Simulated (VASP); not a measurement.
# Te2Pt in VASP: further runs

Te2Pt is run at these levels: PBE+D3(BJ); tasks: single point.

Program: VASP 6.6.1. These are calculated values, not measurements. Logs are shortened: lines on timing, memory, paths and dates and some standing lists are left out, and cuts for length are marked.

**1. The cell of the first run**

The cell holds a slab with vacuum, 6 atoms: a = 3.973 Å, b = 3.973 Å, c = 23.133 Å, α = 90.00°, β = 90.00°, γ = 120.00°.

**2. Single point, PBE+D3(BJ)**

The input, INCAR:

```
SYSTEM = Te2Pt
PREC = Accurate
ENCUT = 400
EDIFF = 1E-6
ISMEAR = 0
SIGMA = 0.05
LREAL = .FALSE.
LASPH = .TRUE.
NELM = 120
ALGO = Normal
ISIF = 2
LWAVE = .FALSE.
LCHARG = .TRUE.
LDIPOL = .TRUE.
IDIPOL = 3
DIPOL = 0.5 0.5 0.399
GGA = PE
IVDW = 12
LELF = .TRUE.
LVHAR = .TRUE.
LVACPOTAV = .TRUE.
NBANDS = 31
GGA_COMPAT = .FALSE.
NELMDL = -8
```

The input, KPOINTS:

```
Automatic mesh
0
G
  9 9 1
  0 0 0
```

The input, POSCAR:

```
Te2Pt
1.0
    3.9734935633      0.0000000000      0.0000000000
   -1.9867467817      3.4411463676      0.0000000000
    0.0000000000      0.0000000000     23.1334675916
Te Pt
4 2
Direct
    0.6666666667      0.3333333333      0.1945233667
    0.3333333333      0.6666666667      0.3162834870
    0.5000000000      1.3333333333      0.4818444858
    0.1666666667      1.6666666667      0.6036046060
    0.0000000000      0.0000000000      0.2554034269
   -0.1666666667      1.0000000000      0.5427245459
```

Potentials or basis: VASP PAW PBE potentials, release 64 (Te, Pt).

Run with:

```bash
cat potpaw_PBE.64/Te/POTCAR potpaw_PBE.64/Pt/POTCAR > POTCAR
mpirun -np 1 vasp_std > vasp.out
```

OUTCAR:

```text
SYSTEM = Te2Pt
   PREC = Accurate
   ENCUT = 400
   EDIFF = 1E-6
   ISMEAR = 0
   LREAL = .FALSE.
   LASPH = .TRUE.
   NELM = 120
   ISIF = 2
   GGA = PE
   IVDW = 12
   NELMDL = -8
 IVDW          = 12

 ion  position               nearest neighbor table
   1  0.667  0.333  0.195-   5 2.69   5 2.69   5 2.69   2 3.63   2 3.63   2 3.63
   2  0.333  0.667  0.316-   5 2.69   5 2.69   5 2.69   1 3.63   1 3.63   1 3.63
   3  0.500  0.333  0.482-   6 2.69   6 2.69   6 2.69   4 3.63   4 3.63   4 3.63
   4  0.167  0.667  0.604-   6 2.69   6 2.69   6 2.69   3 3.63   3 3.63   3 3.63
   5  0.000  0.000  0.255-   2 2.69   2 2.69   2 2.69   1 2.69   1 2.69   1 2.69
   6  0.833  0.000  0.543-   4 2.69   3 2.69   3 2.69   3 2.69   4 2.69   4 2.69

  LATTYP: Found a hexagonal cell.
 ALAT       =     3.9734935633
 C/A-ratio  =     5.8219466631

  Lattice vectors:

 A1 = (   3.9734935633,   0.0000000000,   0.0000000000)
 A2 = (  -1.9867467817,   3.4411463676,   0.0000000000)
 A3 = (   0.0000000000,   0.0000000000,  23.1334675916)

Analysis of symmetry for initial positions (statically):
=====================================================================
 Subroutine PRICEL returns:
 Original cell was already a primitive cell.

 Routine SETGRP: Setting up the symmetry group for a
 hexagonal supercell.

 Subroutine GETGRP returns: Found  2 space group operations
 (whereof  1 operations were pure point group operations)
 out of a pool of 24 trial point group operations.

The static configuration has the point symmetry C_1 .
 The point group associated with its full space group is S_2 .

Analysis of symmetry for dynamics (positions and initial velocities):
=====================================================================
 Subroutine PRICEL returns:
 Original cell was already a primitive cell.

 Routine SETGRP: Setting up the symmetry group for a
 hexagonal supercell.

 Subroutine GETGRP returns: Found  2 space group operations
 (whereof  1 operations were pure point group operations)
 out of a pool of 24 trial point group operations.

The dynamic configuration has the point symmetry C_1 .
 The point group associated with its full space group is S_2 .

 Subroutine INISYM returns: Found  2 space group operations
 (whereof  1 operations are pure point group operations),
 and found     1 'primitive' translations

----------------------------------------------------------------------------------------

                                     Primitive cell

  volume of cell :     316.3125

  direct lattice vectors                    reciprocal lattice vectors
     3.973493563  0.000000000  0.000000000     0.251667704  0.145300416  0.000000000
    -1.986746782  3.441146368  0.000000000     0.000000000  0.290600833  0.000000000
     0.000000000  0.000000000 23.133467592     0.000000000  0.000000000  0.043227415

  length of vectors
     3.973493563  3.973493563 23.133467592     0.290600833  0.290600833  0.043227415

  position of ions in fractional coordinates (direct lattice)
     0.666666667  0.333333333  0.194523367
     0.333333333  0.666666667  0.316283487
     0.500000000  0.333333333  0.481844486
     0.166666667  0.666666667  0.603604606
     0.000000000  0.000000000  0.255403427
     0.833333333  0.000000000  0.542724546

  ion indices of the primitive-cell ions
   primitive index   ion index
                 1           1
                 2           2
                 3           3
                 4           4
                 5           5
                 6           6

----------------------------------------------------------------------------------------

 KPOINTS: Automatic mesh

Automatic generation of k-mesh.
 Grid dimensions read from file:
 generate k-points for:    9    9    1

 Generating k-lattice:

  Cartesian coordinates                     Fractional coordinates (reciprocal lattice)
     0.027963078  0.016144491  0.000000000     0.111111111  0.000000000  0.000000000
     0.000000000  0.032288981  0.000000000     0.000000000  0.111111111  0.000000000
     0.000000000  0.000000000  0.043227415     0.000000000  0.000000000  1.000000000

  Length of vectors
     0.032288981  0.032288981  0.043227415

  Shift w.r.t. Gamma in fractional coordinates (k-lattice)
     0.000000000  0.000000000  0.000000000

 Subroutine IBZKPT returns following result:
 ===========================================

 Found     41 irreducible k-points:

 Following reciprocal coordinates:
            Coordinates               Weight
  0.000000  0.000000  0.000000      1.000000
  0.111111 -0.000000  0.000000      2.000000
  0.000000  0.111111  0.000000      2.000000
 -0.111111  0.111111  0.000000      2.000000
  0.222222 -0.000000  0.000000      2.000000
  0.000000  0.222222  0.000000      2.000000
[... 16 lines left out ...]
  0.333333  0.111111  0.000000      2.000000
 -0.111111  0.444444  0.000000      2.000000
 [... further k-points ...]
   k-points           NKPTS =     41   k-points in BZ     NKDIM =     41   number of bands    NBANDS=     31
   number of dos      NEDOS =    301   number of ions     NIONS =      6
   total plane-waves  NPLWV = 125440
   dimension x,y,z NGX =    28 NGY =   28 NGZ =  160
   dimension x,y,z NGXF=    56 NGYF=   56 NGZF=  320
   ions per type =               4   2
   NGX,Y,Z   is equivalent  to a cutoff of  11.71, 11.71, 11.50 a.u.
   NGXF,Y,Z  is equivalent  to a cutoff of  23.43, 23.43, 23.00 a.u.
 SYSTEM =  Te2Pt
   PREC   = accura    normal or accurate (medium, high low for compatibility)
   ISTART =      0    job   : 0-new  1-cont  2-samecut
   ICHARG =      2    charge: 1-file 2-atom 10-const
   ISPIN  =      1    spin polarized calculation?
   LNONCOLLINEAR =      F non collinear calculations
   LSORBIT =      F    spin-orbit coupling
   LASPH  =      T    aspherical Exc in radial PAW
   ENCUT  =  400.0 eV  29.40 Ry    5.42 a.u.   6.48  6.48 37.72*2*pi/ulx,y,z
   NELM   =    120;   NELMIN=  2; NELMDL= -8     # of ELM steps
   EDIFF  = 0.1E-05   stopping-criterion for ELM
   LREAL  =      F    real-space projection
   EDIFFG = 0.1E-04   stopping-criterion for IOM
   NSW    =      0    number of steps for IOM
   IBRION =     -1    ionic relax: 0-MD 1-quasi-New 2-CG
   NFREE  =      0    steps in history (QN), initial steepest desc. (CG)
   ISIF   =      2    stress and relaxation
   ISYM   =      2    0-nonsym 1-usesym 2-fastsym
   POTIM  = 0.5000    time-step for ionic-motion
   TEBEG  =    0.0;   TEEND  =   0.0 temperature during run
   PSTRESS=    0.0 pullay stress
   NELECT =      44.0000    total number of electrons
   NUPDOWN=      -1.0000    fix difference up-down
   EMIN   =  10.00;   EMAX   =-10.00  energy-range for DOS
   EFERMI =   0.00;   METHOD = LEGACY
   ISMEAR =     0;   SIGMA  =   0.05  broadening in eV -4-tet -1-fermi 0-gaus
   EFERMI_NEDOS =   21; number of points for ismear=-14 and -15
   IALGO  =     38    algorithm
   IMIX   =      4    mixing-type and parameters
     AMIX     =   0.40;   BMIX     =  1.00
     AMIX_MAG =   1.60;   BMIX_MAG =  1.00
  volume/ion in A,a.u.               =      52.72       355.76
  Fermi-wavevector in a.u.,A,eV,Ry     =   0.848243  1.602947  9.789611  0.719516
  Thomas-Fermi vector in A             =   1.963876
   LORBIT       =      0    0 simple, 1 ext, 2 COOP (PROOUT), +10 PAW based schemes
   GGA     = PE    functional components
   LHFCALC =     F    Hartree Fock is set to
   AEXX    =    0.0000 exact exchange contribution
   IVDW    =    12    specifies the selected vdW correction
   LEPSILON=     F    determine dielectric tensor
   LRPA    =     F    only Hartree local field effects (RPA)
 non-spin polarized calculation
 Gauss-broadening in eV      SIGMA  =   0.05
  energy-cutoff  :      400.00
  volume of cell :      316.31
 maximum number of plane-waves:      5795
 NGX is ok and might be reduce to    28
   NGX = 13   NGY = 13   NGZ = 75

 dipolmoment           0.000000      0.000000      0.000028 electrons x Angstroem

 number of electron      44.0000000 magnetization

 dipolmoment           0.000000      0.000000     -0.000003 electrons x Angstroem

 Free energy of the ion-electron system (eV)
  ---------------------------------------------------
  ext. energy  EPLUGINS =         0.00000000
  ---------------------------------------------------
  free energy    TOTEN  =       -26.96039912 eV

  energy without entropy =      -26.96039912  energy(sigma->0) =      -26.96039912

 E-fermi :   1.6082     XC(G=0):  -5.7050

 val. band max:        1.3864186986   @ k =   0.1111   0.1111   0.0000
 cond. band min:       1.8639347363   @ k =   0.2222  -0.0000   0.0000
 fundamental gap:      0.4775160378
 Fermi energy:         1.6082036585

 k-point     1 :       0.0000    0.0000    0.0000
  band No.  band energies     occupation
      1     -11.6555      2.00000
      2     -11.6094      2.00000
      3      -9.7378      2.00000
      4      -9.6222      2.00000
      5      -4.0720      2.00000
      6      -3.8137      2.00000
[... 23 lines left out ...]
     30       5.8140      0.00000
     31       6.1288      0.00000

 k-point     2 :       0.1111   -0.0000    0.0000
  band No.  band energies     occupation
      1     -11.5203      2.00000
      2     -11.4738      2.00000
      3      -9.7246      2.00000
      4      -9.6162      2.00000
      5      -3.9762      2.00000
      6      -3.8493      2.00000
[... 23 lines left out ...]
     30       6.2112      0.00000
     31       6.5117      0.00000

 k-point     3 :       0.0000    0.1111    0.0000
  band No.  band energies     occupation
      1     -11.5201      2.00000
      2     -11.4740      2.00000
      3      -9.7240      2.00000
      4      -9.6168      2.00000
      5      -3.9766      2.00000
      6      -3.8496      2.00000
[... 703 lines left out ...]
     30       7.0718      0.00000
     31       7.3365      0.00000

 k-point    24 :      -0.1111    0.4444    0.0000
  band No.  band energies     occupation
      1     -10.2459      2.00000
      2     -10.2117      2.00000
      3      -9.6960      2.00000
      4      -9.6591      2.00000
      5      -4.5076      2.00000
      6      -4.4527      2.00000
[... 23 lines left out ...]
     30       7.0688      0.00000
     31       7.3744      0.00000

 [... further k-points ...]

------------------------ aborting loop because EDIFF is reached ----------------------------------------

 Edisp (eV)   -2.37284

 E8    (eV) :    -1.1224

  FORCE on cell =-STRESS in cart. coord.  units (eV):
  Direction    XX          YY          ZZ          XY          YZ          ZX
  --------------------------------------------------------------------------------------
  -------------------------------------------------------------------------------------
  Total      -0.26193    -0.29332    -0.99990    -0.06415    -0.05989     0.05923
  in kB      -1.32672    -1.48570    -5.06469    -0.32494    -0.30337     0.29999
  external pressure =       -2.63 kB  Pullay stress =        0.00 kB

 VOLUME and BASIS-vectors are now :
 -----------------------------------------------------------------------------
  energy-cutoff  :      400.00
  volume of cell :      316.31
      direct lattice vectors                 reciprocal lattice vectors
     3.973493563  0.000000000  0.000000000     0.251667704  0.145300416  0.000000000
    -1.986746782  3.441146368  0.000000000     0.000000000  0.290600833  0.000000000
     0.000000000  0.000000000 23.133467592     0.000000000  0.000000000  0.043227415

 POSITION                                       TOTAL-FORCE (eV/Angst)
 -----------------------------------------------------------------------------------
      1.98675      1.14705      4.50000        -0.010289      0.006555      0.015998
     -0.00000      2.29410      7.31673        -0.012590      0.007595      0.065557
      1.32450      1.14705     11.14673         0.012590     -0.007595     -0.065557
     -0.66225      2.29410     13.96347         0.010289     -0.006555     -0.015998
      0.00000      0.00000      5.90837         0.012827     -0.004801      0.079001
      3.31124      0.00000     12.55510        -0.012827      0.004801     -0.079001
 -----------------------------------------------------------------------------------
    total drift:                                0.000010      0.000000     -0.000020

  FREE ENERGIE OF THE ION-ELECTRON SYSTEM (eV)
  ---------------------------------------------------
  free  energy   TOTEN  =       -29.3332388775 eV

  energy  without entropy=      -29.3332388775  energy(sigma->0) =      -29.33323888

 vacuum level on the upper side and lower side of the slab         6.015         6.015
```

It took 10 min on 1 thread of Intel Xeon 6975P-C, shared host; peak memory 0.51 GiB.

What came out:

* Free energy: -29.3332 eV
* Largest force: 0.080 eV/Å
* Band gap on the k mesh: 0.48 eV, indirect (least direct gap 0.71 eV)
* Dispersion energy per atom: -0.395 eV

Forces on the atoms (eV/Å):
```
Te  -0.010  0.007  0.016
Te  -0.013  0.008  0.066
Te   0.013 -0.008 -0.066
Te   0.010 -0.007 -0.016
Pt   0.013 -0.005  0.079
Pt  -0.013  0.005 -0.079
```

Levels at points of the mesh, in eV from the valence-band top:
```
           k point  band 20  band 21  band 22  band 23  band 24  band 25
(0.00, 0.00, 0.00)    -0.06    -0.05    -0.02     2.24     2.29     2.29
```

Caveat: spin-orbit coupling is left out, which moves the levels of the heavy elements.

**3. Single point, PBE+D3(BJ)**

The input, INCAR:

```
SYSTEM = Te2Pt
ALGO = Normal
DIPOL = 0.5 0.5 0.399
EDIFF = 1E-6
ENCUT = 400
GGA = PE
GGA_COMPAT = .FALSE.
IDIPOL = 3
ISIF = 2
ISMEAR = 0
IVDW = 12
LASPH = .TRUE.
LCHARG = .FALSE.
LDIPOL = .TRUE.
LREAL = .FALSE.
LWAVE = .FALSE.
NBANDS = 31
NELM = 120
NELMDL = -8
PREC = Accurate
SIGMA = 0.05
```

The input, KPOINTS:

```
k-points
0
G
  9 9 1
  0 0 0
```

The input, POSCAR:

```
Te2Pt
1.0
    3.9734935633      0.0000000000      0.0000000000
   -1.9867467817      3.4411463676      0.0000000000
    0.0000000000      0.0000000000     23.1334675916
Te Pt
4 2
Direct
    0.6666666667      0.3333333333      0.1945233667
    0.3333333333      0.6666666667      0.3162834870
    0.8333333333      1.0000000000      0.4818444858
    0.5000000000      1.3333333333      0.6036046060
    0.0000000000      0.0000000000      0.2554034269
    0.1666666667      0.6666666667      0.5427245459
```

Potentials or basis: VASP PAW PBE potentials, release 64 (Te, Pt).

Run with:

```bash
cat potpaw_PBE.64/Te/POTCAR potpaw_PBE.64/Pt/POTCAR > POTCAR
mpirun -np 1 vasp_std > vasp.out
```

Wall time 9.5 min (1 thread of Intel Xeon 6975P-C, shared host); peak memory 0.5 GiB.

Results (log left out):

| Item | Value |
| --- | --- |
| Free energy | -29.3384 eV |
| Largest force | 0.082 eV/Å |
| Band gap on the k mesh | 0.47 eV, indirect (least direct gap 0.82 eV) |
| Dispersion energy per atom | -0.395 eV |

Forces on the atoms (eV/Å):
```
Te  -0.011 -0.006  0.022
Te  -0.010 -0.008  0.081
Te   0.010  0.008 -0.081
Te   0.011  0.006 -0.022
Pt   0.004  0.005  0.061
Pt  -0.004 -0.005 -0.061
```

Levels at points of the mesh, in eV from the valence-band top:
```csv
k point,band 18,band 19,band 20,band 21,band 22,band 23,band 24,band 25,band 26,band 27
"(0.00, 0.00, 0.00)",-0.30,-0.07,-0.04,-0.03,0.00,2.26,2.30,2.32,2.36,3.77
```

Caveat: spin-orbit coupling is left out, which moves the levels of the heavy elements.
